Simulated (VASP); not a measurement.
# Cl (Cmce) in VASP: a series of runs, part 2 of 3

VASP 6.6.1. Earlier steps stand in the parts before.

## Step 3: Single point, PBE

INCAR reads:

```
  ALGO = Normal
  EDIFF = 1E-6
  ENCUT = 520
  GGA = PE
  ISIF = 2
  ISMEAR = 0
  LASPH = T
  LCHARG = F
  LREAL = F
  LWAVE = F
  NBANDS = 22
  NELM = 100
  PREC = Accurate
  SIGMA = 0.018000000000000002
```

KPOINTS reads:

```
k-points
0
Gamma
  7 7 4
```

POSCAR reads:

```
Cl
1.0
    3.1450000000     -2.2500000000      0.0000000000
    3.1450000000      2.2500000000      0.0000000000
    0.0000000000      0.0000000000      8.2100000000
Cl
4
Direct
    0.3700000000      0.6300000000      0.4000000000
    0.1300000000      0.8700000000      0.9000000000
    0.6300000000      0.3700000000      0.6000000000
    0.8700000000      0.1300000000      0.1000000000
```

Potentials or basis: VASP PAW PBE potentials, release 64 (Cl).

The run is started by

```
$ cat potpaw_PBE.64/Cl/POTCAR > POTCAR
$ mpirun -np 1 vasp_std > vasp.out
```

Wall time 1.8 min (1 thread of Intel Xeon 8259CL, shared host); peak memory 0.26 GiB.

It converged, with:

```yaml
Free_energy: -7.3131 eV
Pressure: 0.3 GPa
Largest_force: 0.175 eV/Å
Band_gap_on_the_k_mesh: 2.54 eV (least direct gap 2.59 eV)
```

Forces in eV/Å, atoms in the order of the input:
```
Cl   0.000 -0.160  0.070
Cl   0.000  0.160  0.070
Cl   0.000  0.160 -0.070
Cl   0.000 -0.160 -0.070
```

Stress tensor (GPa, compression positive):
```
 1.20  0.00  0.00
 0.00  0.08  0.00
 0.00  0.00 -0.42
```

Levels at points of the mesh, in eV from the valence-band top:
```csv
k point,band 10,band 11,band 12,band 13,band 14,band 15,band 16,band 17,band 18,band 19
"(0.00, 0.00, 0.00)",-2.14,-0.69,-0.40,-0.14,-0.05,2.54,3.11,6.94,7.61,8.88
"(0.00, 0.00, 0.50)",-2.14,-0.64,-0.64,-0.10,-0.10,2.74,2.74,7.51,7.51,9.70
```

Caveat: this functional lacks dispersion, which holds the molecules together, so the pressure and a relaxed volume are unreliable.

## Step 4: Single point, PBE

INCAR reads:

```
SYSTEM = Cl
PREC = Accurate
ENCUT = 520
EDIFF = 1E-6
ISMEAR = 0
SIGMA = 0.019000000000000003
LREAL = .FALSE.
LASPH = .TRUE.
NELM = 60
ALGO = Normal
ISIF = 2
LWAVE = .FALSE.
LCHARG = .FALSE.
GGA = PE
NBANDS = 22
```

KPOINTS reads:

```
Automatic mesh
0
G
  7 7 4
  0 0 0
```

POSCAR is that of step 3.

Potentials or basis: VASP PAW PBE potentials, release 64 (Cl).

The run is started by

```
$ cat potpaw_PBE.64/Cl/POTCAR > POTCAR
$ mpirun -np 1 vasp_std > vasp.out
```

OUTCAR:

```text
SYSTEM = Cl
   PREC = Accurate
   ENCUT = 520
   EDIFF = 1E-6
   ISMEAR = 0
   LREAL = .FALSE.
   LASPH = .TRUE.
   NELM = 60
   ISIF = 2
   GGA = PE

 ion  position               nearest neighbor table
   1  0.370  0.630  0.400-   3 2.02
   2  0.130  0.870  0.900-   4 2.02
   3  0.630  0.370  0.600-   1 2.02
   4  0.870  0.130  0.100-   2 2.02

  LATTYP: Found a base centered orthorhombic cell.
 ALAT       =     4.5000000000
 B/A-ratio  =     1.3977777778
 C/A-ratio  =     1.8244444444

  Lattice vectors:

[... 790 lines left out ...]
     22      10.2252      0.00000

 [... further k-points ...]
[... 5 lines left out ...]
  --------------------------------------------------------------------------------------
  -------------------------------------------------------------------------------------
  Total        0.8682538      0.0544271     -0.3077849      0.0000000      0.0000000      0.0000000
  in kB       11.9723931      0.7504972     -4.2440607      0.0000000      0.0000000      0.0000000
  external PRESSURE =       2.8262765 kB  Pullay stress =       0.0000000 kB

 VOLUME and BASIS-vectors are now :
 -----------------------------------------------------------------------------
  energy-cutoff  :      520.00
  volume of cell :      116.19
      direct lattice vectors                 reciprocal lattice vectors
     3.145000000 -2.250000000  0.000000000     0.158982512 -0.222222222  0.000000000
     3.145000000  2.250000000  0.000000000     0.158982512  0.222222222  0.000000000
     0.000000000  0.000000000  8.210000000     0.000000000  0.000000000  0.121802680

 POSITION                                       TOTAL-FORCE (eV/Angst)
 -----------------------------------------------------------------------------------
      3.14500      0.58500      3.28400         0.000000     -0.159690      0.070444
      3.14500      1.66500      7.38900         0.000000      0.159690      0.070444
      3.14500     -0.58500      4.92600         0.000000      0.159690     -0.070444
      3.14500     -1.66500      0.82100         0.000000     -0.159690     -0.070444
 -----------------------------------------------------------------------------------
    total drift:                                0.000000     -0.000000      0.000000

  FREE ENERGIE OF THE ION-ELECTRON SYSTEM (eV)
  ---------------------------------------------------
  free  energy   TOTEN  =        -7.3131277823 eV

  energy  without entropy=       -7.3131277823  energy(sigma->0) =       -7.31312778
```

OSZICAR:

```text
N       E                     dE             d eps       ncg     rms          rms(c)
DAV:   1     0.181115990177E+03    0.18112E+03   -0.12082E+04  2112   0.108E+03
DAV:   2     0.539630785117E+01   -0.17572E+03   -0.16978E+03  3034   0.200E+02
DAV:   3    -0.762668302051E+01   -0.13023E+02   -0.12968E+02  2722   0.622E+01
DAV:   4    -0.779281879453E+01   -0.16614E+00   -0.16607E+00  2836   0.844E+00
DAV:   5    -0.779550362202E+01   -0.26848E-02   -0.26847E-02  2754   0.105E+00    0.155E+01
DAV:   6    -0.743723550554E+01    0.35827E+00   -0.23862E-01  2634   0.277E+00    0.101E+01
DAV:   7    -0.732481149052E+01    0.11242E+00   -0.53558E-01  2610   0.402E+00    0.829E-01
DAV:   8    -0.731283555364E+01    0.11976E-01   -0.66109E-02  2454   0.154E+00    0.393E-01
DAV:   9    -0.731299194158E+01   -0.15639E-03   -0.16915E-03  2616   0.252E-01    0.786E-02
DAV:  10    -0.731312252590E+01   -0.13058E-03   -0.16107E-04  2870   0.810E-02    0.553E-02
DAV:  11    -0.731312730427E+01   -0.47784E-05   -0.43714E-05  2634   0.381E-02    0.148E-02
DAV:  12    -0.731312778232E+01   -0.47806E-06   -0.43042E-06  2592   0.135E-02
   1 F= -.73131278E+01 E0= -.73131278E+01  d E =-.595356E-37
```

stdout:

```text
POSCAR found type information on POSCAR Cl
 POSCAR found :  1 types and       4 ions
 scaLAPACK will be used
 LDA part: xc-table for (Slater+PW92), standard interpolation
 POSCAR, INCAR and KPOINTS ok, starting setup
 FFT: planning ... GRIDC
 FFT: planning ... GRID_SOFT
 FFT: planning ... GRID
 WAVECAR not read
 entering main loop
```

Run time: 1.8 min. Hardware: 1 thread of Intel Xeon 8259CL, shared host; peak memory 0.26 GiB.

Results:

| Quantity | Value |
| --- | --- |
| Free energy | -7.3131 eV |
| Pressure | 0.3 GPa |
| Largest force | 0.175 eV/Å |
| Band gap on the k mesh | 2.54 eV (least direct gap 2.59 eV) |

Forces on the atoms (eV/Å):
```
Cl   0.000 -0.160  0.070
Cl   0.000  0.160  0.070
Cl   0.000  0.160 -0.070
Cl   0.000 -0.160 -0.070
```

Stress tensor (GPa, compression positive):
```
 1.20  0.00  0.00
 0.00  0.08  0.00
 0.00  0.00 -0.42
```

Levels at points of the mesh, in eV from the valence-band top:
```csv
k point,band 10,band 11,band 12,band 13,band 14,band 15,band 16,band 17,band 18,band 19
"(0.00, 0.00, 0.00)",-2.14,-0.69,-0.40,-0.14,-0.05,2.54,3.11,6.94,7.61,8.88
"(0.00, 0.00, 0.50)",-2.14,-0.64,-0.64,-0.10,-0.10,2.74,2.74,7.51,7.51,9.70
```

Caveat: this functional lacks dispersion, which holds the molecules together, so the pressure and a relaxed volume are unreliable. As with any semilocal functional, this PBE gap is likely too small.

## Step 5: Single point, PBE

INCAR reads:

```
SYSTEM = Cl
  PREC = Accurate
  ENCUT = 520
  EDIFF = 1E-6
  ISMEAR = 0
  SIGMA = 0.02
  LREAL = .FALSE.
  LASPH = .TRUE.
  NELM = 60
  ALGO = Normal
  ISIF = 2
  LWAVE = .FALSE.
  LCHARG = .FALSE.
  GGA = PE
  NBANDS = 22
```

KPOINTS reads:

```
regular mesh
0
G
  7 7 4
  0 0 0
```

POSCAR is that of step 4.

Potentials or basis: VASP PAW PBE potentials, release 64 (Cl).

The run is started by

```
$ cat potpaw_PBE.64/Cl/POTCAR > POTCAR
$ mpirun -np 1 vasp_std > vasp.out
```

OUTCAR:

```text
SYSTEM = Cl
   PREC = Accurate
   ENCUT = 520
   EDIFF = 1E-6
   ISMEAR = 0
   LREAL = .FALSE.
   LASPH = .TRUE.
   NELM = 60
   ISIF = 2
   GGA = PE

 ion  position               nearest neighbor table
   1  0.370  0.630  0.400-   3 2.02
   2  0.130  0.870  0.900-   4 2.02
   3  0.630  0.370  0.600-   1 2.02
   4  0.870  0.130  0.100-   2 2.02

  LATTYP: Found a base centered orthorhombic cell.
 ALAT       =     4.5000000000
 B/A-ratio  =     1.3977777778
 C/A-ratio  =     1.8244444444

  Lattice vectors:

 A1 = (  -3.1450000000,  -2.2500000000,   0.0000000000)
 A2 = (   3.1450000000,  -2.2500000000,   0.0000000000)
 A3 = (   0.0000000000,   0.0000000000,   8.2100000000)

Analysis of symmetry for initial positions (statically):
=====================================================================
 Subroutine PRICEL returns:
 Original cell was already a primitive cell.

 Routine SETGRP: Setting up the symmetry group for a
 base centered orthorhombic supercell.

 Subroutine GETGRP returns: Found  8 space group operations
 (whereof  4 operations were pure point group operations)
 out of a pool of  8 trial point group operations.

The static configuration has the point symmetry C_2h.
 The point group associated with its full space group is D_2h.

Analysis of symmetry for dynamics (positions and initial velocities):
=====================================================================
 Subroutine PRICEL returns:
 Original cell was already a primitive cell.

 Routine SETGRP: Setting up the symmetry group for a
 base centered orthorhombic supercell.

 Subroutine GETGRP returns: Found  8 space group operations
 (whereof  4 operations were pure point group operations)
 out of a pool of  8 trial point group operations.

The dynamic configuration has the point symmetry C_2h.
 The point group associated with its full space group is D_2h.

[... 114 lines left out ...]
   NUPDOWN=      -1.0000    fix difference up-down
   EMIN   =  10.00;   EMAX   =-10.00  energy-range for DOS
   EFERMI =   0.00;   METHOD = LEGACY
   ISMEAR =     0;   SIGMA  =   0.02  broadening in eV -4-tet -1-fermi 0-gaus
   EFERMI_NEDOS =   21; number of points for ismear=-14 and -15
   IALGO  =     38    algorithm
   IMIX   =      4    mixing-type and parameters
     AMIX     =   0.40;   BMIX     =  1.00
     AMIX_MAG =   1.60;   BMIX_MAG =  1.00
  volume/ion in A,a.u.               =      29.05       196.03
  Fermi-wavevector in a.u.,A,eV,Ry     =   1.018753  1.925163 14.120900  1.037857
  Thomas-Fermi vector in A             =   2.152228
   LORBIT       =      0    0 simple, 1 ext, 2 COOP (PROOUT), +10 PAW based schemes
   GGA     = PE    functional components
   LHFCALC =     F    Hartree Fock is set to
   AEXX    =    0.0000 exact exchange contribution
   IVDW    =     0    specifies the selected vdW correction
   LEPSILON=     F    determine dielectric tensor
   LRPA    =     F    only Hartree local field effects (RPA)
 non-spin polarized calculation
 Gauss-broadening in eV      SIGMA  =   0.02
  energy-cutoff  :      520.00
  volume of cell :      116.19
 maximum number of plane-waves:      3157
 NGX is ok and might be reduce to    30

 number of electron      27.9999999 magnetization

 Free energy of the ion-electron system (eV)
  ---------------------------------------------------
  ext. energy  EPLUGINS =         0.00000000
  ---------------------------------------------------
  free energy    TOTEN  =        -7.31312778 eV

  energy without entropy =       -7.31312778  energy(sigma->0) =       -7.31312778

 E-fermi :  -0.4582     XC(G=0):  -7.7354

 val. band max:       -0.6244722374   @ k =  -0.4286   0.4286   0.0000
 cond. band min:       1.9161620615   @ k =   0.1429   0.0000   0.0000
 fundamental gap:      2.5406342989
 Fermi energy:        -0.4581610259

 k-point     1 :       0.0000    0.0000    0.0000
  band No.  band energies     occupation
      1     -17.2016      2.00000
      2     -16.9987      2.00000
      3     -13.2256      2.00000
      4     -12.6883      2.00000
      5      -5.9059      2.00000
      6      -5.1082      2.00000
[... 589 lines left out ...]
     21       9.9258      0.00000
     22      10.2252      0.00000

 [... further k-points ...]
[... 5 lines left out ...]
  --------------------------------------------------------------------------------------
  -------------------------------------------------------------------------------------
  Total        0.8682538      0.0544271     -0.3077849      0.0000000      0.0000000      0.0000000
  in kB       11.9723931      0.7504972     -4.2440607      0.0000000      0.0000000      0.0000000
  external PRESSURE =       2.8262765 kB  Pullay stress =       0.0000000 kB

 VOLUME and BASIS-vectors are now :
 -----------------------------------------------------------------------------
  energy-cutoff  :      520.00
  volume of cell :      116.19
      direct lattice vectors                 reciprocal lattice vectors
     3.145000000 -2.250000000  0.000000000     0.158982512 -0.222222222  0.000000000
     3.145000000  2.250000000  0.000000000     0.158982512  0.222222222  0.000000000
     0.000000000  0.000000000  8.210000000     0.000000000  0.000000000  0.121802680

 POSITION                                       TOTAL-FORCE (eV/Angst)
 -----------------------------------------------------------------------------------
      3.14500      0.58500      3.28400         0.000000     -0.159690      0.070444
      3.14500      1.66500      7.38900         0.000000      0.159690      0.070444
      3.14500     -0.58500      4.92600         0.000000      0.159690     -0.070444
      3.14500     -1.66500      0.82100         0.000000     -0.159690     -0.070444
 -----------------------------------------------------------------------------------
    total drift:                                0.000000     -0.000000      0.000000

  FREE ENERGIE OF THE ION-ELECTRON SYSTEM (eV)
  ---------------------------------------------------
  free  energy   TOTEN  =        -7.3131277823 eV

  energy  without entropy=       -7.3131277823  energy(sigma->0) =       -7.31312778
```

stdout:

```text
POSCAR found type information on POSCAR Cl
 POSCAR found :  1 types and       4 ions
 scaLAPACK will be used
 LDA part: xc-table for (Slater+PW92), standard interpolation
 POSCAR, INCAR and KPOINTS ok, starting setup
 FFT: planning ... GRIDC
 FFT: planning ... GRID_SOFT
 FFT: planning ... GRID
 WAVECAR not read
 entering main loop
```

Wall time 1.9 min (1 thread of Intel Xeon 8259CL, shared host); peak memory 0.26 GiB.

What came out:

- Free energy: -7.3131 eV
- Pressure: 0.3 GPa
- Largest force: 0.175 eV/Å
- Band gap on the k mesh: 2.54 eV (least direct gap 2.59 eV)

Forces on the atoms (eV/Å):
```
Cl   0.000 -0.160  0.070
Cl   0.000  0.160  0.070
Cl   0.000  0.160 -0.070
Cl   0.000 -0.160 -0.070
```

Stress tensor (GPa, compression positive):
```
 1.20  0.00  0.00
 0.00  0.08  0.00
 0.00  0.00 -0.42
```

Levels at points of the mesh, in eV from the valence-band top:
```
           k point  band 11  band 12  band 13  band 14  band 15  band 16  band 17  band 18
(0.00, 0.00, 0.00)    -0.69    -0.40    -0.14    -0.05     2.54     3.11     6.94     7.61
(0.00, 0.00, 0.50)    -0.64    -0.64    -0.10    -0.10     2.74     2.74     7.51     7.51
```

Caveat: this functional lacks dispersion, which holds the molecules together, so the pressure and a relaxed volume are unreliable. A k mesh can miss the band edges.

(Part 2 of 3 ends here.)
